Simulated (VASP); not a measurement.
## Si2W: single point with PBEsol

Crystal: Si2W.

```xyz
9
Lattice="4.6169 0.0000 0.0000 -2.3084 3.9983 0.0000 0.0000 0.0000 6.6532" Properties=species:S:1:pos:R:3 pbc="T T T"
W     2.3084    0.0000    3.3266
W     1.1542    1.9992    5.5444
W    -1.1542    1.9992    1.1089
Si    1.1332    0.6542    1.1089
Si    3.4837    0.6542    5.5444
Si    0.0000    1.3085    3.3266
Si    1.1753    3.3441    1.1089
Si   -1.1753    3.3441    5.5444
Si    2.3084    2.6899    3.3266
```

```yaml
Program: VASP 6.6.1
Task: single point
Functional: PBEsol
Potentials_or_basis: VASP PAW PBE potentials, release 64 (W_sv, Si)
Cutoff: 520 eV
k_mesh: 7 × 7 × 4
Occupations: fermi-dirac, width 0.05 eV
Spin: no spin polarisation
Dipole_correction: no
k_mesh_for_the_DOS: 11 × 11 × 6
Occupations_for_the_DOS: tetrahedron
Further_INCAR_settings: ALGO = Normal; EDIFF = 1e-07
```

```json
{"Valence electrons inside the program's atomic spheres": "W 12.21; Si 1.61"}
```

Levels at points of the mesh, in eV from the valence-band top:
| k point | band 29 | band 30 | band 31 | band 32 | band 33 | band 34 | band 35 | band 36 | band 37 | band 38 |
| --- | --- | --- | --- | --- | --- | --- | --- | --- | --- | --- |
| (0.00, 0.00, 0.00) | -3.34 | -3.34 | -2.98 | -2.55 | -0.91 | 2.22 | 2.22 | 2.29 | 2.35 | 2.61 |
| (0.00, 0.00, 0.50) | -2.69 | -2.69 | -2.56 | -0.70 | -0.70 | 1.76 | 2.04 | 2.04 | 2.26 | 2.44 |

It took 2.7 min on 1 thread of Intel(R) Xeon(R) 6975P-C (Granite Rapids), with other jobs on the host, peak memory 0.39 GiB.

Caveat: spin-orbit coupling is left out, which moves the levels of the heavy elements.
